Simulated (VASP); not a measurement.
Y: single point with LDA

Crystal: Y.

```
CELL_PARAMETERS angstrom
3.53927 0.00000 0.00000
-1.76964 3.06510 0.00000
0.00000 0.00000 5.52483
ATOMIC_POSITIONS crystal
Y 0.33333 0.66667 0.25000
Y 0.66667 0.33333 0.75000
```

```json
{
  "Program": "VASP 6.6.1",
  "Task": "single point",
  "Functional": "LDA",
  "Potentials or basis": "VASP PAW LDA potentials, release 64 (Y_sv)",
  "Cutoff": "520 eV",
  "k mesh": "10 × 10 × 6",
  "Occupations": "gaussian, width 0.1 eV",
  "Spin": "no spin polarisation"
}
```

The pressure is -0.2 GPa and the band gap on the k mesh is zero (bands 11 and 12 overlap by 1.77 eV).

Stress tensor (GPa, compression positive):
```
-0.01  0.00  0.00
 0.00 -0.01  0.00
 0.00  0.00 -0.49
```

Levels at points of the mesh, in eV from the Fermi level:
```csv
k point,band 7,band 8,band 9,band 10,band 11,band 12,band 13,band 14,band 15,band 16
"(0.00, 0.00, 0.00)",-22.02,-21.97,-4.83,-2.04,1.29,1.74,1.74,2.12,2.42,2.42
"(0.50, 0.00, 0.00)",-22.19,-22.10,-1.74,-1.40,-0.98,0.08,1.42,1.54,2.22,5.39
"(0.00, 0.00, 0.50)",-22.09,-22.09,-3.26,-3.26,0.97,0.97,1.64,1.64,1.64,1.64
"(0.50, 0.00, 0.50)",-22.18,-22.18,-1.83,-1.83,0.01,0.01,1.67,1.67,2.89,2.89
```

It took 57 s on 1 thread of Intel Xeon 8481C, with other jobs on the host, peak memory 0.2 GiB.
